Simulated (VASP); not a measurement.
# BSe (F-43m) in VASP: a series of runs, part 2 of 2

VASP 6.6.1. Earlier steps stand in the parts before.

## (3) Single point, PBE

This run uses another cell than the first one, of 18.60 Å³/atom.

INCAR reads:

```
SYSTEM = BSe
ALGO     = Normal         ! electronic algorithm
EDIFF    = 1E-6           ! SCF threshold, eV
ENCUT    = 500            ! plane-wave cutoff, eV
GGA      = PE             ! functional
GGA_COMPAT= .FALSE.      
ISIF     = 2              ! what is computed and relaxed
ISMEAR   = 0              ! smearing method
LASPH    = .TRUE.         ! aspherical terms in the spheres
LCHARG   = .TRUE.         ! write CHGCAR
LELF     = .TRUE.         ! ELF
LREAL    = .FALSE.        ! projectors in reciprocal space
LVHAR    = .TRUE.       
LWAVE    = .FALSE.        ! write WAVECAR
NBANDS   = 12             ! bands
NELM     = 120            ! most SCF steps
PREC     = Accurate       ! precision mode
SIGMA    = 0.1            ! smearing width, eV
```

KPOINTS reads:

```
k-points
0
G
  6 6 6
  0 0 0
```

POSCAR reads:

```
BSe
1.0
    0.0000000000      2.6495441700      2.6495441700
    2.6495441700      0.0000000000      2.6495441700
    2.6495441700      2.6495441700      0.0000000000
B Se
1 1
Direct
    0.0000000000      0.0000000000      0.0000000000
    0.7500000000      0.7500000000      0.7500000000
```

Potentials or basis: VASP PAW PBE potentials, release 64 (B, Se).

Launch:

```
$ cat potpaw_PBE.64/B/POTCAR potpaw_PBE.64/Se/POTCAR > POTCAR
$ mpirun -np 1 vasp_std > vasp.out
```

OUTCAR:

```text
SYSTEM = BSe
   EDIFF = 1E-6
   ENCUT = 500
   GGA = PE
   ISIF = 2
   ISMEAR = 0
   LASPH = .TRUE.
   LREAL = .FALSE.
   NELM = 120
   PREC = Accurate

 ion  position               nearest neighbor table
   1  0.000  0.000  0.000-   2 2.29   2 2.29   2 2.29   2 2.29
   2  0.750  0.750  0.750-   1 2.29   1 2.29   1 2.29   1 2.29

  LATTYP: Found a face centered cubic cell.
 ALAT       =     5.2990883400

  Lattice vectors:

 A1 = (   0.0000000000,   2.6495441700,   2.6495441700)
 A2 = (   2.6495441700,   0.0000000000,   2.6495441700)
 A3 = (   2.6495441700,   2.6495441700,   0.0000000000)

Analysis of symmetry for initial positions (statically):
=====================================================================
 Subroutine PRICEL returns:
 Original cell was already a primitive cell.

 Routine SETGRP: Setting up the symmetry group for a
 face centered cubic supercell.

 Subroutine GETGRP returns: Found 24 space group operations
 (whereof 24 operations were pure point group operations)
 out of a pool of 48 trial point group operations.

The static configuration has the point symmetry T_d .

Analysis of symmetry for dynamics (positions and initial velocities):
=====================================================================
 Subroutine PRICEL returns:
 Original cell was already a primitive cell.

 Routine SETGRP: Setting up the symmetry group for a
 face centered cubic supercell.

 Subroutine GETGRP returns: Found 24 space group operations
 (whereof 24 operations were pure point group operations)
 out of a pool of 48 trial point group operations.

The dynamic configuration has the point symmetry T_d .

 Subroutine INISYM returns: Found 24 space group operations
 (whereof 24 operations are pure point group operations),
 and found     1 'primitive' translations

----------------------------------------------------------------------------------------

                                     Primitive cell

  volume of cell :      37.2000

  direct lattice vectors                    reciprocal lattice vectors
     0.000000000  2.649544170  2.649544170    -0.188711706  0.188711706  0.188711706
     2.649544170  0.000000000  2.649544170     0.188711706 -0.188711706  0.188711706
     2.649544170  2.649544170  0.000000000     0.188711706  0.188711706 -0.188711706

  length of vectors
     3.747021299  3.747021299  3.747021299     0.326858262  0.326858262  0.326858262

  position of ions in fractional coordinates (direct lattice)
     0.000000000  0.000000000  0.000000000
     0.750000000  0.750000000  0.750000000

  ion indices of the primitive-cell ions
   primitive index   ion index
                 1           1
                 2           2

----------------------------------------------------------------------------------------

 KPOINTS: k-points

Automatic generation of k-mesh.
 Grid dimensions read from file:
 generate k-points for:    6    6    6

 Generating k-lattice:

  Cartesian coordinates                     Fractional coordinates (reciprocal lattice)
    -0.031451951  0.031451951  0.031451951     0.166666667  0.000000000  0.000000000
     0.031451951 -0.031451951  0.031451951     0.000000000  0.166666667  0.000000000
     0.031451951  0.031451951 -0.031451951     0.000000000  0.000000000  0.166666667

  Length of vectors
     0.054476377  0.054476377  0.054476377

  Shift w.r.t. Gamma in fractional coordinates (k-lattice)
     0.000000000  0.000000000  0.000000000

 Subroutine IBZKPT returns following result:
 ===========================================

 Found     16 irreducible k-points:

 Following reciprocal coordinates:
            Coordinates               Weight
  0.000000  0.000000  0.000000      1.000000
  0.166667  0.000000  0.000000      8.000000
  0.333333  0.000000  0.000000      8.000000
  0.500000  0.000000  0.000000      4.000000
  0.166667  0.166667  0.000000      6.000000
  0.333333  0.166667  0.000000     24.000000
[... 8 lines left out ...]
 -0.333333  0.333333  0.166667     24.000000
 -0.333333  0.500000  0.166667     12.000000
   k-points           NKPTS =     16   k-points in BZ     NKDIM =     16   number of bands    NBANDS=     12
   number of dos      NEDOS =    301   number of ions     NIONS =      2
   total plane-waves  NPLWV =  21952
   dimension x,y,z NGX =    28 NGY =   28 NGZ =   28
   dimension x,y,z NGXF=    56 NGYF=   56 NGZF=   56
   ions per type =               1   1
   NGX,Y,Z   is equivalent  to a cutoff of  12.42, 12.42, 12.42 a.u.
   NGXF,Y,Z  is equivalent  to a cutoff of  24.85, 24.85, 24.85 a.u.
 SYSTEM =  BSe
   PREC   = accura    normal or accurate (medium, high low for compatibility)
   ISTART =      0    job   : 0-new  1-cont  2-samecut
   ICHARG =      2    charge: 1-file 2-atom 10-const
   ISPIN  =      1    spin polarized calculation?
   LNONCOLLINEAR =      F non collinear calculations
   LSORBIT =      F    spin-orbit coupling
   LASPH  =      T    aspherical Exc in radial PAW
   ENCUT  =  500.0 eV  36.75 Ry    6.06 a.u.   6.83  6.83  6.83*2*pi/ulx,y,z
   NELM   =    120;   NELMIN=  2; NELMDL= -5     # of ELM steps
   EDIFF  = 0.1E-05   stopping-criterion for ELM
   LREAL  =      F    real-space projection
   EDIFFG = 0.1E-04   stopping-criterion for IOM
   NSW    =      0    number of steps for IOM
   IBRION =     -1    ionic relax: 0-MD 1-quasi-New 2-CG
   NFREE  =      0    steps in history (QN), initial steepest desc. (CG)
   ISIF   =      2    stress and relaxation
   ISYM   =      2    0-nonsym 1-usesym 2-fastsym
   POTIM  = 0.5000    time-step for ionic-motion
   TEBEG  =    0.0;   TEEND  =   0.0 temperature during run
   PSTRESS=    0.0 pullay stress
   NELECT =       9.0000    total number of electrons
   NUPDOWN=      -1.0000    fix difference up-down
   EMIN   =  10.00;   EMAX   =-10.00  energy-range for DOS
   EFERMI =   0.00;   METHOD = LEGACY
   ISMEAR =     0;   SIGMA  =   0.10  broadening in eV -4-tet -1-fermi 0-gaus
   EFERMI_NEDOS =   21; number of points for ismear=-14 and -15
   IALGO  =     38    algorithm
   IMIX   =      4    mixing-type and parameters
     AMIX     =   0.40;   BMIX     =  1.00
     AMIX_MAG =   1.60;   BMIX_MAG =  1.00
  volume/ion in A,a.u.               =      18.60       125.52
  Fermi-wavevector in a.u.,A,eV,Ry     =   1.020096  1.927702 14.158174  1.040596
  Thomas-Fermi vector in A             =   2.153647
   LORBIT       =      0    0 simple, 1 ext, 2 COOP (PROOUT), +10 PAW based schemes
   GGA     = PE    functional components
   LHFCALC =     F    Hartree Fock is set to
   AEXX    =    0.0000 exact exchange contribution
   IVDW    =     0    specifies the selected vdW correction
   LEPSILON=     F    determine dielectric tensor
   LRPA    =     F    only Hartree local field effects (RPA)
 non-spin polarized calculation
 Gauss-broadening in eV      SIGMA  =   0.10
  energy-cutoff  :      500.00
  volume of cell :       37.20
 maximum number of plane-waves:       960
   NGX = 13   NGY = 13   NGZ = 13

 number of electron       9.0000001 magnetization

 Free energy of the ion-electron system (eV)
  ---------------------------------------------------
  ext. energy  EPLUGINS =         0.00000000
  ---------------------------------------------------
  free energy    TOTEN  =        -8.21881783 eV

  energy without entropy =       -8.20605012  energy(sigma->0) =       -8.21243398

 E-fermi :   4.5729     XC(G=0):  -9.4238

 val. band max:        4.5268063853   @ k =  -0.3333   0.1667   0.0000
 cond. band min:       4.6921112500   @ k =   0.3333   0.1667   0.0000
 fundamental gap:      0.1653048647
 Fermi energy:         4.5729156368

 k-point     1 :       0.0000    0.0000    0.0000
  band No.  band energies     occupation
      1     -11.7424      2.00000
      2       1.6619      2.00000
      3       1.6619      2.00000
      4       1.6619      2.00000
      5       2.5516      2.00000
      6       5.3884      0.00000
      7       5.3884      0.00000
      8       5.3884      0.00000
      9      11.0752      0.00000
     10      14.5041      0.00000
     11      14.5041      0.00000
     12      16.2803      0.00000
[... 211 lines left out ...]
 k-point    16 :      -0.3333    0.5000    0.1667
  band No.  band energies     occupation
      1      -9.8950      2.00000
      2      -4.2315      2.00000
      3      -1.4425      2.00000
      4      -1.2055      2.00000
      5       5.7868      0.00000
      6       5.7870      0.00000
      7       9.0473      0.00000
      8       9.0969      0.00000
      9      12.8301      0.00000
     10      13.6963      0.00000
     11      16.5635      0.00000
     12      18.0694      0.00000

------------------------ aborting loop because EDIFF is reached ----------------------------------------

  FORCE on cell =-STRESS in cart. coord.  units (eV):
  Direction    XX          YY          ZZ          XY          YZ          ZX
  --------------------------------------------------------------------------------------
  -------------------------------------------------------------------------------------
  Total       -1.8512462     -1.8512462     -1.8512462     -0.0000000     -0.0000000      0.0000000
  in kB      -79.7317444    -79.7317444    -79.7317444     -0.0000000     -0.0000000      0.0000000
  external PRESSURE =     -79.7317444 kB  Pullay stress =       0.0000000 kB

 VOLUME and BASIS-vectors are now :
 -----------------------------------------------------------------------------
  energy-cutoff  :      500.00
  volume of cell :       37.20
      direct lattice vectors                 reciprocal lattice vectors
     0.000000000  2.649544170  2.649544170    -0.188711706  0.188711706  0.188711706
     2.649544170  0.000000000  2.649544170     0.188711706 -0.188711706  0.188711706
     2.649544170  2.649544170  0.000000000     0.188711706  0.188711706 -0.188711706

 POSITION                                       TOTAL-FORCE (eV/Angst)
 -----------------------------------------------------------------------------------
      0.00000      0.00000      0.00000         0.000000      0.000000      0.000000
      3.97432      3.97432      3.97432        -0.000000     -0.000000     -0.000000
 -----------------------------------------------------------------------------------
    total drift:                               -0.000000     -0.000000     -0.000000

  FREE ENERGIE OF THE ION-ELECTRON SYSTEM (eV)
  ---------------------------------------------------
  free  energy   TOTEN  =        -8.2188178288 eV

  energy  without entropy=       -8.2060501216  energy(sigma->0) =       -8.21243398
```

Wall time 11 s (1 thread of Intel Xeon 8259CL, shared host); peak memory 0.15 GiB.

Results:

```
Free energy            : -8.2188 eV
Pressure               : -8.0 GPa
Band gap on the k mesh : zero (an odd number of electrons rules out a gap without spin polarisation)
```

Levels at points of the mesh, in eV from the Fermi level:
```
           k point  band 2  band 3  band 4  band 5  band 6  band 7  band 8  band 9
(0.00, 0.00, 0.00)   -2.91   -2.91   -2.91   -2.02    0.82    0.82    0.82    6.50
(0.50, 0.00, 0.00)   -8.94   -4.01   -4.01   -1.36    2.17    2.17    5.85    9.05
(0.50, 0.50, 0.00)   -8.98   -5.40   -5.40   -0.37   -0.34    5.97    5.97    8.74
```

Caveat: the cell stands under tension; an odd number of electrons without spin polarisation forces a metal; a magnetic or distorted state may lie lower.

## (4) Relaxation of cell and atoms, PBE

This run uses another cell than the first one, of 18.60 Å³/atom.

INCAR reads:

```
SYSTEM = BSe
ALGO = Normal ; EDIFF = 1E-7
EDIFFG = -0.04 ; ENCUT = 500
GGA = PE ; GGA_COMPAT = .FALSE.
IBRION = 2 ; ISIF = 3
ISMEAR = 0 ; LASPH = .TRUE.
LCHARG = .FALSE. ; LREAL = .FALSE.
LWAVE = .FALSE. ; NELM = 120
NELMIN = 4 ; NSW = 90
PREC = Accurate ; SIGMA = 0.1
```

KPOINTS is that of step 3.

POSCAR is that of step 3.

Launch:

```
$ cat potpaw_PBE.64/B/POTCAR potpaw_PBE.64/Se/POTCAR > POTCAR
$ mpirun -np 1 vasp_std > vasp.out
```

Wall time 25 s (1 thread of Intel Xeon 8259CL, shared host); peak memory 0.16 GiB.

Results (log left out):

```yaml
Free_energy: -8.4428 eV
Relaxed_volume: 15.20 Å³/atom
Relaxed_cell: a = 3.503 Å, b = 3.503 Å, c = 3.503 Å, α = 60.00°, β = 60.00°, γ = 60.00°
Space_group_after_relaxing_to_0.1_Å: F-43m (No. 216)
Energy_gained_by_relaxing: 112.0 meV/atom
Ionic_steps: 4
Pressure_after_relaxing: -0.4 GPa
Band_gap_on_the_k_mesh: zero (an odd number of electrons rules out a gap without spin polarisation)
```

The path:
| step | energy change (eV) | largest force (eV/Å) | pressure (GPa) | volume (Å³) |
| --- | --- | --- | --- | --- |
| 1 | 0.0000 | 0.0000 | -7.97 | 37.20 |
| 2 | -0.1904 | 0.0000 | -4.48 | 32.44 |
| 3 | -0.2194 | 0.0000 | 2.18 | 29.52 |
| 4 | -0.2240 | 0.0000 | -0.39 | 30.40 |

Final structure:
```yaml
crystal:
  lattice:
    - [0.00000, 2.47699, 2.47699]
    - [2.47699, 0.00000, 2.47699]
    - [2.47699, 2.47699, 0.00000]
  atoms:
    - { symbol: B, position: [0.00000, 0.00000, 0.00000] }
    - { symbol: Se, position: [0.75000, 0.75000, 0.75000] }
```

Levels at points of the mesh, in eV from the Fermi level:
| k point | band 1 | band 2 | band 3 | band 4 | band 5 | band 6 | band 7 | band 8 |
| --- | --- | --- | --- | --- | --- | --- | --- | --- |
| (0.00, 0.00, 0.00) | -18.21 | -3.47 | -3.47 | -3.47 | -0.67 | 0.35 | 0.35 | 0.35 |
| (0.50, 0.00, 0.00) | -16.31 | -10.67 | -4.90 | -4.90 | -1.11 | 1.90 | 1.90 | 6.36 |
| (0.50, 0.50, 0.00) | -15.55 | -10.52 | -6.67 | -6.67 | -1.07 | -0.87 | 7.06 | 7.06 |

Caveat: the volume moved by over 15 % at a fixed basis, so the end points are rough; an odd number of electrons without spin polarisation forces a metal; a magnetic or distorted state may lie lower.

## (5) Overview

```tsv
task	cell	gap on the mesh (eV)	pressure (GPa)
single point	a = 3.499 Å, angles 60.0°, 2 atoms	none	-0.1
single point	a = 3.747 Å, angles 60.0°, 2 atoms	none	-8.0
relaxation of cell and atoms	relaxed from a = 3.747 Å, angles 60.0°, 2 atoms	none	-0.4
```

Alike in all rows: level PBE; potentials or basis VASP PAW PBE potentials, release 64 (B, Se); no spin polarisation; k mesh 6 × 6 × 6; cutoff (eV) 500; smearing gaussian 0.1 eV.

Caveats: some runs use coarse meshes; an odd number of electrons without spin polarisation forces a metal; a magnetic or distorted state may lie lower; the cell stands under tension (at least some runs); the volume moved by over 15 % at a fixed basis, so the end points are rough (at least some runs).

Absolute energies hang on the potentials; compare differences alone.

The gap in the log of VASP goes by the Fermi energy; the results here count the filled bands.